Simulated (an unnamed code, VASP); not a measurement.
# One calculation of Sc2GaS, two programs

```xyz
4
Lattice="4.9693 0.0000 0.0000 -2.4847 4.3035 0.0000 0.0000 0.0000 5.0313" Properties=species:S:1:pos:R:3 pbc="T T T"
Sc    0.0000    2.8690    0.0000
Sc    2.4847    1.4345    0.0000
Ga    0.0000    0.0000    0.0000
S     0.0000    0.0000    2.5157
```

Alike in both runs: functional PBE; k mesh 12 × 12 × 10; occupations gaussian, width 0.1 eV; no spin polarisation.

The unnamed code relaxed the structure, and its values are those at the end. VASP's run is a single point on that final structure, the one shown.

```csv
,VASP,unnamed code
version,VASP 6.6.1,unnamed code
potentials or method,"VASP PAW PBE potentials, release 64 (Sc_sv, Ga_d, S)","scalar-relativistic, plane waves, PAW"
plane-wave cutoff (eV),520,420
valence electrons in the cell,41,41
```

```csv
,VASP,unnamed code,unnamed code less VASP
gap on the k mesh at the Fermi level (eV),none,none,-
pressure (GPa),0.0,0.0,-0.05
```

A gap of «none» marks a metal or a gap that the smearing closes. With one functional, cell and mesh, what is left measures potentials, basis and numerics.

How long it took:

- unnamed code: 55 s of wall time on 1 thread of an AMD EPYC 7R43 (Zen 3), started by `dft run input.yaml --threads 1 --pin off --max-ram 2560MiB --backend cpu --events-out ev --progress --plain --runs-dir out`.

Each time is that of a single run on a host shared with other jobs, which can slow it. The unnamed code's time covers its whole relaxation, of 4 steps. The unnamed code was a development build. These times show the scale of the cost.
